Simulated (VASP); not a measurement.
# W (I4/mmm) in VASP: notebook

Runs on W. Level: PBEsol. Tasks: single point.

Everything below comes from runs of VASP 6.6.1. Logs are shortened: lines on timing, memory, paths and dates and some standing lists are left out, and cuts for length are marked.

### Step 1. The cell of the first run

It takes space group I4/mmm (No. 139, tetragonal). Conventional cell: a = 2.871 Å, b = 2.871 Å, c = 4.019 Å, α = 90.00°, β = 90.00°, γ = 90.00°. W (site symmetry 4/mmm) has 12 W at 2.86 to 2.87 Å within 3.8 Å.

### Step 2. Single point, PBEsol (zz strain of -1 %)

INCAR

```
SYSTEM = W
ALGO     = Normal         ! electronic algorithm
EDIFF    = 1E-6           ! SCF threshold, eV
ENCUT    = 500            ! plane-wave cutoff, eV
GGA      = PS             ! functional
GGA_COMPAT= .False.      
ISIF     = 2              ! what is computed and relaxed
ISMEAR   = -1             ! smearing method
LASPH    = .True.         ! aspherical terms in the spheres
LCHARG   = .True.         ! write CHGCAR
LELF     = .True.         ! ELF
LREAL    = .False.        ! projectors in reciprocal space
LVHAR    = .True.       
LWAVE    = .False.        ! write WAVECAR
NBANDS   = 13             ! bands
NELM     = 120            ! most SCF steps
PREC     = Accurate       ! precision mode
SIGMA    = 0.05           ! smearing width, eV
```

KPOINTS

```
k-points
0
Gamma
  14 14 14
  0 0 0
```

POSCAR

```
W
1.0
    0.0000000000      2.0300000000      2.0097000000
    2.0300000000      0.0000000000      2.0097000000
    2.0300000000      2.0300000000      0.0000000000
W
1
Direct
    0.0000000000      0.0000000000      0.0000000000
```

Potentials or basis: VASP PAW PBE potentials, release 64 (W_sv).

Launch:

```sh
cat potpaw_PBE.64/W_sv/POTCAR > POTCAR
mpirun -np 1 vasp_std > vasp.out
```

OUTCAR:

```text
SYSTEM = W
   EDIFF = 1E-6
   ENCUT = 500
   GGA = PS
   ISIF = 2
   ISMEAR = -1
   LASPH = .True.
   LREAL = .False.
   NELM = 120
   PREC = Accurate

 ion  position               nearest neighbor table
   1  0.000  0.000  0.000-

  LATTYP: Found a body centered tetragonal cell.
 ALAT       =     2.8708535316
 C/A-ratio  =     1.4000714267

  Lattice vectors:

 A1 = (   0.0000000000,  -2.0300000000,  -2.0097000000)
 A2 = (   0.0000000000,   2.0300000000,  -2.0097000000)
 A3 = (   2.0300000000,   0.0000000000,   2.0097000000)

Analysis of symmetry for initial positions (statically):
=====================================================================
 Subroutine PRICEL returns:
 Original cell was already a primitive cell.

 Routine SETGRP: Setting up the symmetry group for a
 body centered tetragonal supercell.

 Subroutine GETGRP returns: Found 16 space group operations
 (whereof 16 operations were pure point group operations)
 out of a pool of 16 trial point group operations.

The static configuration has the point symmetry D_4h.

Analysis of symmetry for dynamics (positions and initial velocities):
=====================================================================
 Subroutine PRICEL returns:
 Original cell was already a primitive cell.

 Routine SETGRP: Setting up the symmetry group for a
 body centered tetragonal supercell.

 Subroutine GETGRP returns: Found 16 space group operations
 (whereof 16 operations were pure point group operations)
 out of a pool of 16 trial point group operations.

The dynamic configuration has the point symmetry D_4h.

 Subroutine INISYM returns: Found 16 space group operations
 (whereof 16 operations are pure point group operations),
 and found     1 'primitive' translations

----------------------------------------------------------------------------------------

                                     Primitive cell

  volume of cell :      16.5635

  direct lattice vectors                    reciprocal lattice vectors
     0.000000000  2.030000000  2.009700000    -0.246305419  0.246305419  0.248793352
     2.030000000  0.000000000  2.009700000     0.246305419 -0.246305419  0.248793352
     2.030000000  2.030000000  0.000000000     0.246305419  0.246305419 -0.248793352

  length of vectors
     2.856535330  2.856535330  2.870853532     0.428054729  0.428054729  0.428054729

  position of ions in fractional coordinates (direct lattice)
     0.000000000  0.000000000  0.000000000

  ion indices of the primitive-cell ions
   primitive index   ion index
                 1           1

----------------------------------------------------------------------------------------

 KPOINTS: k-points

Automatic generation of k-mesh.
 Grid dimensions read from file:
 generate k-points for:   14   14   14

 Generating k-lattice:

  Cartesian coordinates                     Fractional coordinates (reciprocal lattice)
    -0.017593244  0.017593244  0.017770954     0.071428571  0.000000000  0.000000000
     0.017593244 -0.017593244  0.017770954     0.000000000  0.071428571  0.000000000
     0.017593244  0.017593244 -0.017770954    -0.000000000 -0.000000000  0.071428571

  Length of vectors
     0.030575338  0.030575338  0.030575338

  Shift w.r.t. Gamma in fractional coordinates (k-lattice)
     0.000000000  0.000000000  0.000000000

 Subroutine IBZKPT returns following result:
 ===========================================

 Found    244 irreducible k-points:

 Following reciprocal coordinates:
            Coordinates               Weight
  0.000000  0.000000  0.000000      1.000000
  0.071429  0.000000  0.000000      8.000000
  0.142857 -0.000000  0.000000      8.000000
  0.214286 -0.000000  0.000000      8.000000
  0.285714  0.000000  0.000000      8.000000
  0.357143 -0.000000  0.000000      8.000000
[... 16 lines left out ...]
  0.214286  0.142857  0.000000      8.000000
  0.285714  0.142857  0.000000      8.000000
 [... further k-points ...]
   k-points           NKPTS =    244   k-points in BZ     NKDIM =    244   number of bands    NBANDS=     13
   number of dos      NEDOS =    301   number of ions     NIONS =      1
   total plane-waves  NPLWV =  13824
   dimension x,y,z NGX =    24 NGY =   24 NGZ =   24
   dimension x,y,z NGXF=    48 NGYF=   48 NGZF=   48
   ions per type =               1
   NGX,Y,Z   is equivalent  to a cutoff of  13.97, 13.97, 13.90 a.u.
   NGXF,Y,Z  is equivalent  to a cutoff of  27.94, 27.94, 27.80 a.u.
 SYSTEM =  W
   PREC   = accura    normal or accurate (medium, high low for compatibility)
   ISTART =      0    job   : 0-new  1-cont  2-samecut
   ICHARG =      2    charge: 1-file 2-atom 10-const
   ISPIN  =      1    spin polarized calculation?
   LNONCOLLINEAR =      F non collinear calculations
   LSORBIT =      F    spin-orbit coupling
   LASPH  =      T    aspherical Exc in radial PAW
   ENCUT  =  500.0 eV  36.75 Ry    6.06 a.u.   5.21  5.21  5.23*2*pi/ulx,y,z
   NELM   =    120;   NELMIN=  2; NELMDL= -5     # of ELM steps
   EDIFF  = 0.1E-05   stopping-criterion for ELM
   LREAL  =      F    real-space projection
   EDIFFG = 0.1E-04   stopping-criterion for IOM
   NSW    =      0    number of steps for IOM
   IBRION =     -1    ionic relax: 0-MD 1-quasi-New 2-CG
   NFREE  =      0    steps in history (QN), initial steepest desc. (CG)
   ISIF   =      2    stress and relaxation
   ISYM   =      2    0-nonsym 1-usesym 2-fastsym
   POTIM  = 0.5000    time-step for ionic-motion
   TEBEG  =    0.0;   TEEND  =   0.0 temperature during run
   PSTRESS=    0.0 pullay stress
   NELECT =      14.0000    total number of electrons
   NUPDOWN=      -1.0000    fix difference up-down
   EMIN   =  10.00;   EMAX   =-10.00  energy-range for DOS
   EFERMI =   0.00;   METHOD = LEGACY
   ISMEAR =    -1;   SIGMA  =   0.05  broadening in eV -4-tet -1-fermi 0-gaus
   EFERMI_NEDOS =   21; number of points for ismear=-14 and -15
   IALGO  =     38    algorithm
   IMIX   =      4    mixing-type and parameters
     AMIX     =   0.40;   BMIX     =  1.00
     AMIX_MAG =   1.60;   BMIX_MAG =  1.00
  volume/ion in A,a.u.               =      16.56       111.78
  Fermi-wavevector in a.u.,A,eV,Ry     =   1.547865  2.925041 32.598008  2.395886
  Thomas-Fermi vector in A             =   2.652897
   LORBIT       =      0    0 simple, 1 ext, 2 COOP (PROOUT), +10 PAW based schemes
   GGA     = PS    functional components
   LHFCALC =     F    Hartree Fock is set to
   AEXX    =    0.0000 exact exchange contribution
   IVDW    =     0    specifies the selected vdW correction
   LEPSILON=     F    determine dielectric tensor
   LRPA    =     F    only Hartree local field effects (RPA)
 non-spin polarized calculation
  energy-cutoff  :      500.00
  volume of cell :       16.56
 maximum number of plane-waves:       444
 NGX is ok and might be reduce to    24

 number of electron      14.0000002 magnetization

 Free energy of the ion-electron system (eV)
  ---------------------------------------------------
  ext. energy  EPLUGINS =         0.00000000
  ---------------------------------------------------
  free energy    TOTEN  =       -13.30003803 eV

  energy without entropy =      -13.28963017  energy(sigma->0) =      -13.29483410

 E-fermi :  10.1747     XC(G=0): -13.5050

 val. band max:       10.1746178204   @ k =   0.2143  -0.0000   0.0000
 cond. band min:      10.1817854717   @ k =   0.2143   0.1429   0.0714
 fundamental gap:      0.0071676513
 Fermi energy:        10.1746671191

 k-point     1 :       0.0000    0.0000    0.0000
  band No.  band energies     occupation
      1     -63.4594      2.00000
      2     -27.1001      2.00000
      3     -27.1001      2.00000
      4     -27.0897      2.00000
      5       1.2350      2.00000
      6       9.5997      1.99998
      7       9.5997      1.99998
      8       9.7268      1.99974
      9      12.6179      0.00000
     10      12.8113      0.00000
     11      23.0104      0.00000
     12      28.0334      0.00000
     13      28.0334      0.00000

 k-point     2 :       0.0714    0.0000    0.0000
  band No.  band energies     occupation
      1     -63.4544      2.00000
      2     -27.1560      2.00000
      3     -27.1081      2.00000
      4     -27.1000      2.00000
      5       1.4566      2.00000
      6       9.4637      2.00000
      7       9.7019      1.99984
      8       9.7967      1.99896
      9      12.5302      0.00000
     10      12.7139      0.00000
     11      23.4527      0.00000
     12      27.2098      0.00000
     13      28.4461      0.00000

 k-point     3 :       0.1429   -0.0000    0.0000
  band No.  band energies     occupation
      1     -63.4402      2.00000
      2     -27.3188      2.00000
      3     -27.1303      2.00000
      4     -27.1203      2.00000
      5       2.0814      2.00000
      6       9.0757      2.00000
      7       9.9334      1.98406
      8      10.0295      1.89605
      9      12.3882      0.00000
     10      12.5391      0.00000
     11      24.4649      0.00000
     12      25.8301      0.00000
     13      29.6196      0.00000

 k-point     4 :       0.2143   -0.0000    0.0000
  band No.  band energies     occupation
      1     -63.4198      2.00000
      2     -27.5486      2.00000
      3     -27.1622      2.00000
      4     -27.1491      2.00000
      5       2.9743      2.00000
      6       8.7168      2.00000
      7      10.0529      1.83884
      8      10.1746      1.00049
      9      12.5238      0.00000
     10      12.6125      0.00000
     11      23.8344      0.00000
     12      26.4883      0.00000
     13      31.3995      0.00000

 k-point     5 :       0.2857    0.0000    0.0000
  band No.  band energies     occupation
      1     -63.3971      2.00000
      2     -27.7964      2.00000
      3     -27.1973      2.00000
      4     -27.1807      2.00000
      5       3.8627      2.00000
      6       8.7196      2.00000
      7       9.8971      1.99227
      8      10.0412      1.87027
      9      13.1508      0.00000
     10      13.1741      0.00000
     11      22.6293      0.00000
     12      26.7568      0.00000
     13      32.8791      0.00000
[... 257 lines left out ...]
 k-point    22 :       0.1429    0.1429    0.0000
  band No.  band energies     occupation
      1     -63.4334      2.00000
      2     -27.3066      2.00000
      3     -27.1803      2.00000
      4     -27.1803      2.00000
      5       2.3825      2.00000
      6       8.6784      2.00000
      7      10.3023      0.14460
      8      10.3023      0.14460
      9      11.5411      0.00000
     10      13.0164      0.00000
     11      25.2699      0.00000
     12      27.0056      0.00000
     13      28.7668      0.00000

 k-point    23 :       0.2143    0.1429    0.0000
  band No.  band energies     occupation
      1     -63.4179      2.00000
      2     -27.4595      2.00000
      3     -27.2200      2.00000
      4     -27.2069      2.00000
      5       3.0753      2.00000
      6       8.2436      2.00000
      7      10.4219      0.01414
      8      10.6256      0.00024
      9      11.3561      0.00000
     10      13.2444      0.00000
     11      25.9990      0.00000
     12      26.6360      0.00000
     13      29.2705      0.00000

 k-point    24 :       0.2857    0.1429    0.0000
  band No.  band energies     occupation
      1     -63.3979      2.00000
      2     -27.6663      2.00000
      3     -27.2594      2.00000
      4     -27.2381      2.00000
      5       3.9657      2.00000
      6       7.9427      2.00000
      7       9.8979      1.99215
      8      10.7255      0.00003
      9      12.1410      0.00000
     10      13.7265      0.00000
     11      24.7177      0.00000
     12      27.7526      0.00000
     13      29.8561      0.00000

 [... further k-points ...]
[... 5 lines left out ...]
  --------------------------------------------------------------------------------------
  -------------------------------------------------------------------------------------
  Total       -0.8779125     -0.8779125     -1.2161324      0.0000000      0.0000000      0.0000000
  in kB      -84.9197088    -84.9197088   -117.6354283      0.0000000      0.0000000      0.0000000
  external PRESSURE =     -95.8249486 kB  Pullay stress =       0.0000000 kB

 VOLUME and BASIS-vectors are now :
 -----------------------------------------------------------------------------
  energy-cutoff  :      500.00
  volume of cell :       16.56
      direct lattice vectors                 reciprocal lattice vectors
     0.000000000  2.030000000  2.009700000    -0.246305419  0.246305419  0.248793352
     2.030000000  0.000000000  2.009700000     0.246305419 -0.246305419  0.248793352
     2.030000000  2.030000000  0.000000000     0.246305419  0.246305419 -0.248793352

 POSITION                                       TOTAL-FORCE (eV/Angst)
 -----------------------------------------------------------------------------------
      0.00000      0.00000      0.00000         0.000000      0.000000      0.000000
 -----------------------------------------------------------------------------------
    total drift:                               -0.000000      0.000000     -0.000000

  FREE ENERGIE OF THE ION-ELECTRON SYSTEM (eV)
  ---------------------------------------------------
  free  energy   TOTEN  =       -13.3000380347 eV

  energy  without entropy=      -13.2896301748  energy(sigma->0) =      -13.29483410
```

Wall time 29 s (1 thread of Intel Xeon 8481C, shared host); peak memory 0.18 GiB.

Results:

```
Free energy            : -13.3000 eV
Pressure               : -9.6 GPa
Band gap on the k mesh : zero (bands 7 and 8 overlap by 3.66 eV)
```

Levels at points of the mesh, in eV from the Fermi level:
```
           k point  band 3  band 4  band 5  band 6  band 7  band 8  band 9  band 10  band 11  band 12
(0.00, 0.00, 0.00)  -37.27  -37.26   -8.94   -0.57   -0.57   -0.45    2.44     2.64    12.84    17.86
(0.50, 0.00, 0.00)  -37.43  -37.41   -5.54   -0.83   -0.68    0.64    4.95     5.04    10.15    12.45
(0.50, 0.50, 0.00)  -37.69  -37.69   -5.41   -4.46    3.17    4.94    5.73     5.73    11.57    11.57
(0.50, 0.00, 0.50)  -37.67  -37.66   -5.42   -4.43    2.97    4.96    5.65     5.80    11.65    11.80
```

Caveat: the cell differs from its parent crystal (zz strain of -1 %); the cell stands under tension; the PAW data sets were made with another functional, which shifts forces and pressure a little; spin-orbit coupling is left out, which moves the levels of the heavy elements.

### Step 3. Single point, PBEsol (zz strain of +2 %)

INCAR

```
PREC = Accurate
ENCUT = 500
EDIFF = 1E-6
ISMEAR = -1
SIGMA = 0.05
LREAL = False
LASPH = True
NELM = 120
ALGO = Normal
ISIF = 2
LWAVE = False
LCHARG = False
GGA = PS
NBANDS = 13
GGA_COMPAT = False
```

KPOINTS

```
regular mesh
0
Gamma
  14 14 14
```

POSCAR

```
W
1.0
    0.0000000000      2.0300000000      2.0706000000
    2.0300000000      0.0000000000      2.0706000000
    2.0300000000      2.0300000000      0.0000000000
W
1
Direct
    0.0000000000      0.0000000000      0.0000000000
```

Potentials or basis: VASP PAW PBE potentials, release 64 (W_sv).

Launch:

```sh
cat potpaw_PBE.64/W_sv/POTCAR > POTCAR
mpirun -np 1 vasp_std > vasp.out
```

It took 31 s on 1 thread of Intel Xeon (Emerald Rapids), shared host; peak memory 0.17 GiB.

Results (log left out):

```
Free energy            : -13.2614 eV
Pressure               : -17.0 GPa
Band gap on the k mesh : zero (bands 7 and 8 overlap by 3.42 eV)
```

Stress tensor (GPa, compression positive):
```
-18.89   0.00   0.00
  0.00 -18.89   0.00
  0.00   0.00 -13.18
```

Levels at points of the mesh, in eV from the Fermi level:
| k point | band 5 | band 6 | band 7 | band 8 | band 9 | band 10 |
| --- | --- | --- | --- | --- | --- | --- |
| (0.00, 0.00, 0.00) | -8.80 | -0.68 | -0.43 | -0.43 | 2.24 | 2.61 |
| (0.50, 0.00, 0.00) | -5.40 | -0.87 | -0.59 | 0.55 | 4.70 | 4.86 |
| (0.50, 0.50, 0.00) | -5.25 | -4.24 | 2.61 | 4.76 | 5.46 | 5.46 |
| (0.50, 0.00, 0.50) | -5.22 | -4.29 | 2.99 | 4.71 | 5.33 | 5.63 |

Caveat: the cell differs from its parent crystal (zz strain of +2 %); the stress differs along the axes, from -19 to -13 GPa; the PAW data sets were made with another functional, which shifts forces and pressure a little; spin-orbit coupling is left out, which moves the levels of the heavy elements.

The gap in the log of VASP goes by the Fermi energy; the results here count the filled bands.